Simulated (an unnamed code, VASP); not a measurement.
# Al2SbP in VASP and in the unnamed code

```xyz
4
Lattice="4.0722 0.0000 0.0000 0.0000 4.0722 0.0000 0.0000 0.0000 5.7737" Properties=species:S:1:pos:R:3 pbc="T T T"
P     0.0000    0.0000    0.0000
Al    0.0000    2.0361    4.4896
Al    2.0361    0.0000    1.2841
Sb    2.0361    2.0361    2.8869
```

Alike in both runs: task single point; functional r2SCAN; k mesh 6 × 6 × 4; no spin polarisation.

```csv
,VASP,unnamed code
version,VASP 6.6.1,unnamed code
potentials or method,"VASP PAW PBE potentials, release 64 (P, Al, Sb)","plane waves, PAW"
plane-wave cutoff (eV),520,500
occupations,"gaussian, width 0.01 eV",fixed
valence electrons in the cell,16,26
```

VASP gave:

```
gap on the k mesh at the Fermi level (eV) : 0.91
pressure (GPa)                            : 2.3
rms of the force components (eV/Å)        : 0.042
```

Problem. Estimate the unnamed code's values.

Solution. gap on the k mesh at the Fermi level (eV): 0.91; pressure (GPa): 2.3; rms of the force components (eV/Å): 0.020.

VASP's potentials were made for PBE, not for r2SCAN. VASP's potentials hold 16 valence electrons a cell and the unnamed code's 26, so a difference there can come from the potentials and not from the codes.

Neither program's run includes spin-orbit coupling.

Cost of the runs:

|  | VASP | unnamed code |
| --- | --- | --- |
| wall time | not given | 5.8 s |
| run on | 1 core | 2 threads |
| processor | Intel Xeon Platinum 8259CL (Skylake/Cascade Lake) | Arm Neoverse V2 |
| launch command | `mpirun -np 1 vasp_std > vasp.out` | `dft run input.yaml --threads 2 --pin off --max-ram 2764MiB --backend cpu --events-out ev --progress --plain --runs-dir out` |

Each time is that of a single run on a shared host, so it is rough. A run may also have computed things that aren't shown. The unnamed code was a development build. These times show the scale of the cost.
